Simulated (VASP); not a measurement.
# SbP in VASP: notebook

The runs below take SbP through single point, with PBE+D3(BJ).

Everything below comes from runs of VASP 6.6.1. Logs are shortened: lines on timing, memory, paths and dates and some standing lists are left out, and cuts for length are marked.

## 1. The cell of the first run

The cell holds a slab with vacuum, 4 atoms: a = 3.696 Å, b = 3.696 Å, c = 20.385 Å, α = 90.00°, β = 90.00°, γ = 120.00°.

## 2. Single point, PBE+D3(BJ) (layers slid over each other)

INCAR

```
PREC     = Accurate       # precision mode
ENCUT    = 400            # plane-wave cutoff, eV
EDIFF    = 1E-6           # SCF threshold, eV
ISMEAR   = 0              # smearing method
SIGMA    = 0.05           # smearing width, eV
LREAL    = F              # projectors in reciprocal space
LASPH    = T              # aspherical terms in the spheres
NELM     = 120            # most SCF steps
ALGO     = Normal         # electronic algorithm
ISIF     = 2              # what is computed and relaxed
LWAVE    = F              # write WAVECAR
LCHARG   = T              # write CHGCAR
LDIPOL   = T            
IDIPOL   = 3            
DIPOL    = 0.5 0.5 0.396
GGA      = PE             # functional
IVDW     = 12             # dispersion correction
LELF     = T              # ELF
LVHAR    = T            
LVACPOTAV= T            
NBANDS   = 18             # bands
GGA_COMPAT= F            
NELMDL   = -8
```

KPOINTS

```
regular mesh
0
Gamma
  9 9 1
```

POSCAR

```
SbP
1.0
    3.6961416614      0.0000000000      0.0000000000
   -1.8480708307      3.2009525747      0.0000000000
    0.0000000000      0.0000000000     20.3851464766
P Sb
2 2
Direct
    0.3333333333      0.6666666667      0.2915148657
    0.6666666667      0.8333333333      0.5707659001
    0.6666666667      0.3333333333      0.2207489657
    0.3333333333      1.1666666667      0.5000000000
```

Potentials or basis: VASP PAW PBE potentials, release 64 (P, Sb).

Launch:

```sh
> cat potpaw_PBE.64/P/POTCAR potpaw_PBE.64/Sb/POTCAR > POTCAR
> mpirun -np 1 vasp_std > vasp.out
```

OUTCAR:

```text
PREC = Accurate
   ENCUT = 400
   EDIFF = 1E-6
   ISMEAR = 0
   LREAL = F
   LASPH = T
   NELM = 120
   ISIF = 2
   GGA = PE
   IVDW = 12
   NELMDL = -8
 IVDW          = 12

 ion  position               nearest neighbor table
   1  0.333  0.667  0.292-   3 2.58   3 2.58   3 2.58
   2  0.667  0.833  0.571-   4 2.58   4 2.58   4 2.58
   3  0.667  0.333  0.221-   1 2.58   1 2.58   1 2.58
   4  0.333  0.167  0.500-   2 2.58   2 2.58   2 2.58

  LATTYP: Found a hexagonal cell.
 ALAT       =     3.6961416614
 C/A-ratio  =     5.5152503189

  Lattice vectors:

 A1 = (   3.6961416614,   0.0000000000,   0.0000000000)
 A2 = (  -1.8480708307,   3.2009525747,   0.0000000000)
 A3 = (   0.0000000000,   0.0000000000,  20.3851464766)

Analysis of symmetry for initial positions (statically):
=====================================================================
 Subroutine PRICEL returns:
 Original cell was already a primitive cell.

 Routine SETGRP: Setting up the symmetry group for a
 hexagonal supercell.

 Subroutine GETGRP returns: Found  2 space group operations
 (whereof  2 operations were pure point group operations)
 out of a pool of 24 trial point group operations.

The static configuration has the point symmetry C_1h.

Analysis of symmetry for dynamics (positions and initial velocities):
=====================================================================
 Subroutine PRICEL returns:
 Original cell was already a primitive cell.

 Routine SETGRP: Setting up the symmetry group for a
 hexagonal supercell.

 Subroutine GETGRP returns: Found  2 space group operations
 (whereof  2 operations were pure point group operations)
 out of a pool of 24 trial point group operations.

The dynamic configuration has the point symmetry C_1h.

 Subroutine INISYM returns: Found  2 space group operations
 (whereof  2 operations are pure point group operations),
 and found     1 'primitive' translations

----------------------------------------------------------------------------------------

                                     Primitive cell

  volume of cell :     241.1802

  direct lattice vectors                    reciprocal lattice vectors
     3.696141661  0.000000000  0.000000000     0.270552401  0.156203501  0.000000000
    -1.848070831  3.200952575  0.000000000     0.000000000  0.312407003  0.000000000
     0.000000000  0.000000000 20.385146477     0.000000000  0.000000000  0.049055326

  length of vectors
     3.696141661  3.696141661 20.385146477     0.312407003  0.312407003  0.049055326

  position of ions in fractional coordinates (direct lattice)
     0.333333333  0.666666667  0.291514866
     0.666666667  0.833333333  0.570765900
     0.666666667  0.333333333  0.220748966
     0.333333333  0.166666667  0.500000000

  ion indices of the primitive-cell ions
   primitive index   ion index
                 1           1
                 2           2
                 3           3
                 4           4

----------------------------------------------------------------------------------------

 KPOINTS: regular mesh

Automatic generation of k-mesh.
 Grid dimensions read from file:
 generate k-points for:    9    9    1

 Generating k-lattice:

  Cartesian coordinates                     Fractional coordinates (reciprocal lattice)
     0.030061378  0.017355945  0.000000000     0.111111111  0.000000000  0.000000000
     0.000000000  0.034711889  0.000000000     0.000000000  0.111111111  0.000000000
     0.000000000  0.000000000  0.049055326     0.000000000  0.000000000  1.000000000

  Length of vectors
     0.034711889  0.034711889  0.049055326

  Shift w.r.t. Gamma in fractional coordinates (k-lattice)
     0.000000000  0.000000000  0.000000000

 Subroutine IBZKPT returns following result:
 ===========================================

 Found     25 irreducible k-points:

 Following reciprocal coordinates:
            Coordinates               Weight
  0.000000  0.000000  0.000000      1.000000
  0.111111 -0.000000  0.000000      2.000000
  0.000000  0.111111  0.000000      4.000000
  0.222222 -0.000000  0.000000      2.000000
  0.000000  0.222222  0.000000      4.000000
  0.333333 -0.000000  0.000000      2.000000
[... 16 lines left out ...]
 -0.222222 -0.444444  0.000000      4.000000
  0.444444  0.333333  0.000000      4.000000
   k-points           NKPTS =     25   k-points in BZ     NKDIM =     25   number of bands    NBANDS=     18
   number of dos      NEDOS =    301   number of ions     NIONS =      4
   total plane-waves  NPLWV =  80640
   dimension x,y,z NGX =    24 NGY =   24 NGZ =  140
   dimension x,y,z NGXF=    48 NGYF=   48 NGZF=  280
   ions per type =               2   2
   NGX,Y,Z   is equivalent  to a cutoff of  10.79, 10.79, 11.42 a.u.
   NGXF,Y,Z  is equivalent  to a cutoff of  21.59, 21.59, 22.83 a.u.
 SYSTEM =  unknown system
   PREC   = accura    normal or accurate (medium, high low for compatibility)
   ISTART =      0    job   : 0-new  1-cont  2-samecut
   ICHARG =      2    charge: 1-file 2-atom 10-const
   ISPIN  =      1    spin polarized calculation?
   LNONCOLLINEAR =      F non collinear calculations
   LSORBIT =      F    spin-orbit coupling
   LASPH  =      T    aspherical Exc in radial PAW
   ENCUT  =  400.0 eV  29.40 Ry    5.42 a.u.   6.03  6.03 33.24*2*pi/ulx,y,z
   NELM   =    120;   NELMIN=  2; NELMDL= -8     # of ELM steps
   EDIFF  = 0.1E-05   stopping-criterion for ELM
   LREAL  =      F    real-space projection
   EDIFFG = 0.1E-04   stopping-criterion for IOM
   NSW    =      0    number of steps for IOM
   IBRION =     -1    ionic relax: 0-MD 1-quasi-New 2-CG
   NFREE  =      0    steps in history (QN), initial steepest desc. (CG)
   ISIF   =      2    stress and relaxation
   ISYM   =      2    0-nonsym 1-usesym 2-fastsym
   POTIM  = 0.5000    time-step for ionic-motion
   TEBEG  =    0.0;   TEEND  =   0.0 temperature during run
   PSTRESS=    0.0 pullay stress
   NELECT =      20.0000    total number of electrons
   NUPDOWN=      -1.0000    fix difference up-down
   EMIN   =  10.00;   EMAX   =-10.00  energy-range for DOS
   EFERMI =   0.00;   METHOD = LEGACY
   ISMEAR =     0;   SIGMA  =   0.05  broadening in eV -4-tet -1-fermi 0-gaus
   EFERMI_NEDOS =   21; number of points for ismear=-14 and -15
   IALGO  =     38    algorithm
   IMIX   =      4    mixing-type and parameters
     AMIX     =   0.40;   BMIX     =  1.00
     AMIX_MAG =   1.60;   BMIX_MAG =  1.00
  volume/ion in A,a.u.               =      60.30       406.89
  Fermi-wavevector in a.u.,A,eV,Ry     =   0.713900  1.349076  6.934260  0.509654
  Thomas-Fermi vector in A             =   1.801659
   LORBIT       =      0    0 simple, 1 ext, 2 COOP (PROOUT), +10 PAW based schemes
   GGA     = PE    functional components
   LHFCALC =     F    Hartree Fock is set to
   AEXX    =    0.0000 exact exchange contribution
   IVDW    =    12    specifies the selected vdW correction
   LEPSILON=     F    determine dielectric tensor
   LRPA    =     F    only Hartree local field effects (RPA)
 non-spin polarized calculation
 Gauss-broadening in eV      SIGMA  =   0.05
  energy-cutoff  :      400.00
  volume of cell :      241.18
 maximum number of plane-waves:      4440
   NGX = 13   NGY = 13   NGZ = 67

 number of electron      19.9999998 magnetization

 dipolmoment           0.000000      0.000000      0.092931 electrons x Angstroem

 Free energy of the ion-electron system (eV)
  ---------------------------------------------------
  ext. energy  EPLUGINS =         0.00000000
  ---------------------------------------------------
  free energy    TOTEN  =       -18.46467079 eV

  energy without entropy =      -18.46467079  energy(sigma->0) =      -18.46467079

 E-fermi :  -0.2717     XC(G=0):  -4.8342

 val. band max:       -0.5125650446   @ k =   0.0000   0.0000   0.0000
 cond. band min:       0.4703327736   @ k =   0.0000   0.3333   0.0000
 fundamental gap:      0.9828978182
 Fermi energy:        -0.2716726396

 k-point     1 :       0.0000    0.0000    0.0000
  band No.  band energies     occupation
      1     -13.5897      2.00000
      2     -12.9310      2.00000
      3      -7.4469      2.00000
      4      -6.7569      2.00000
      5      -1.8020      2.00000
      6      -1.1719      2.00000
[... 10 lines left out ...]
     17       3.5538      0.00000
     18       4.8899      0.00000

 k-point     2 :       0.1111   -0.0000    0.0000
  band No.  band energies     occupation
      1     -13.4283      2.00000
      2     -12.7695      2.00000
      3      -7.3922      2.00000
      4      -6.7054      2.00000
      5      -2.3323      2.00000
      6      -1.7690      2.00000
[... 10 lines left out ...]
     17       3.7837      0.00000
     18       5.0560      0.00000

 k-point     3 :       0.0000    0.1111    0.0000
  band No.  band energies     occupation
      1     -13.4283      2.00000
      2     -12.7695      2.00000
      3      -7.3919      2.00000
      4      -6.7057      2.00000
      5      -2.3325      2.00000
      6      -1.7738      2.00000
[... 10 lines left out ...]
     17       3.7848      0.00000
     18       5.0564      0.00000

 k-point     4 :       0.2222   -0.0000    0.0000
  band No.  band energies     occupation
      1     -12.9526      2.00000
      2     -12.2938      2.00000
      3      -7.3842      2.00000
      4      -6.7094      2.00000
      5      -3.8984      2.00000
      6      -3.2321      2.00000
[... 375 lines left out ...]
      4      -8.4711      2.00000
      5      -4.9054      2.00000
      6      -4.2468      2.00000
[... 10 lines left out ...]
     17       5.6065      0.00000
     18       6.2822      0.00000

 k-point    23 :      -0.2222   -0.4444    0.0000
  band No.  band energies     occupation
      1     -10.9396      2.00000
      2     -10.2800      2.00000
      3      -9.1287      2.00000
      4      -8.4710      2.00000
      5      -4.9057      2.00000
      6      -4.2479      2.00000
[... 10 lines left out ...]
     17       5.6533      0.00000
     18       6.3693      0.00000

 k-point    24 :       0.4444    0.3333    0.0000
  band No.  band energies     occupation
      1     -10.9396      2.00000
      2     -10.2799      2.00000
      3      -9.1287      2.00000
      4      -8.4711      2.00000
      5      -4.9057      2.00000
      6      -4.2478      2.00000
[... 10 lines left out ...]
     17       5.6398      0.00000
     18       6.3097      0.00000

 [... further k-points ...]

------------------------ aborting loop because EDIFF is reached ----------------------------------------

 Edisp (eV)   -1.02868

 E8    (eV) :    -0.4537

  FORCE on cell =-STRESS in cart. coord.  units (eV):
  Direction    XX          YY          ZZ          XY          YZ          ZX
  --------------------------------------------------------------------------------------
  -------------------------------------------------------------------------------------
  Total      -0.09286    -0.07007    -0.34865    -0.01974     0.00118     0.00205
  in kB      -0.61690    -0.46548    -2.31610    -0.13114     0.00784     0.01359
  external pressure =       -1.13 kB  Pullay stress =        0.00 kB

 VOLUME and BASIS-vectors are now :
 -----------------------------------------------------------------------------
  energy-cutoff  :      400.00
  volume of cell :      241.18
      direct lattice vectors                 reciprocal lattice vectors
     3.696141661  0.000000000  0.000000000     0.270552401  0.156203501  0.000000000
    -1.848070831  3.200952575  0.000000000     0.000000000  0.312407003  0.000000000
     0.000000000  0.000000000 20.385146477     0.000000000  0.000000000  0.049055326

 POSITION                                       TOTAL-FORCE (eV/Angst)
 -----------------------------------------------------------------------------------
     -0.00000      2.13397      5.94257        -0.001369     -0.000790      0.117371
      0.92404      2.66746     11.63515         0.000757      0.000437      0.037872
      1.84807      1.06698      4.50000         0.000760      0.000439     -0.020400
      0.92404      0.53349     10.19257        -0.000148     -0.000085     -0.134843
 -----------------------------------------------------------------------------------
    total drift:                                0.000015      0.000008     -0.000587

  FREE ENERGIE OF THE ION-ELECTRON SYSTEM (eV)
  ---------------------------------------------------
  free  energy   TOTEN  =       -19.4933474032 eV

  energy  without entropy=      -19.4933474032  energy(sigma->0) =      -19.49334740

 vacuum level on the upper side and lower side of the slab         5.382         3.961
```

Run time: 2 min. Hardware: 1 thread of Intel Xeon 8481C, shared host; peak memory 0.29 GiB.

What came out:

```yaml
Free_energy: -19.4933 eV
Largest_force: 0.135 eV/Å
Band_gap_on_the_k_mesh: 0.98 eV (least direct gap 1.50 eV)
Dispersion_energy_per_atom: -0.257 eV
```

Forces on the atoms (eV/Å):
```
P   -0.001 -0.001  0.117
P    0.001  0.000  0.038
Sb   0.001  0.000 -0.020
Sb   0.000  0.000 -0.135
```

Caveat: the cell differs from its parent crystal (layers slid over each other); spin-orbit coupling is left out, which moves the levels of the heavy elements.

## 3. Single point, PBE+D3(BJ) (layers slid over each other)

INCAR

```
PREC = Accurate ; ENCUT = 400
EDIFF = 1E-6 ; ISMEAR = 0
SIGMA = 0.05 ; LREAL = False
LASPH = True ; NELM = 120
ALGO = Normal ; ISIF = 2
LWAVE = False ; LCHARG = False
LDIPOL = True ; IDIPOL = 3
DIPOL = 0.5 0.5 0.396 ; GGA = PE
IVDW = 12 ; NBANDS = 18
GGA_COMPAT = False ; NELMDL = -8
```

KPOINTS

```
Automatic mesh
0
Gamma
  9 9 1
```

POSCAR

```
SbP
1.0
    3.6961416614      0.0000000000      0.0000000000
   -1.8480708307      3.2009525747      0.0000000000
    0.0000000000      0.0000000000     20.3851464766
P Sb
2 2
Direct
    0.3333333333      0.6666666667      0.2915148657
    0.8333333333      0.6666666667      0.5707659001
    0.6666666667      0.3333333333      0.2207489657
    0.5000000000      1.0000000000      0.5000000000
```

Potentials or basis: VASP PAW PBE potentials, release 64 (P, Sb).

Launch:

```sh
> cat potpaw_PBE.64/P/POTCAR potpaw_PBE.64/Sb/POTCAR > POTCAR
> mpirun -np 1 vasp_std > vasp.out
```

It took 95 s on 1 thread of Intel Xeon 8481C, shared host; peak memory 0.29 GiB.

It converged, with:

* Free energy: -19.4882 eV
* Largest force: 0.124 eV/Å
* Band gap on the k mesh: 0.98 eV (least direct gap 1.50 eV)
* Dispersion energy per atom: -0.257 eV

Forces in eV/Å, atoms in the order of the input:
```
P    0.000 -0.007  0.108
P    0.000  0.004  0.042
Sb   0.000 -0.006 -0.027
Sb   0.000  0.009 -0.123
```

Levels at points of the mesh, in eV from the valence-band top:
| k point | band 7 | band 8 | band 9 | band 10 | band 11 | band 12 | band 13 | band 14 |
| --- | --- | --- | --- | --- | --- | --- | --- | --- |
| (0.00, 0.00, 0.00) | -0.66 | -0.30 | 0.00 | 0.00 | 1.77 | 2.50 | 3.06 | 3.06 |

Caveat: the cell differs from its parent crystal (layers slid over each other); spin-orbit coupling is left out, which moves the levels of the heavy elements.
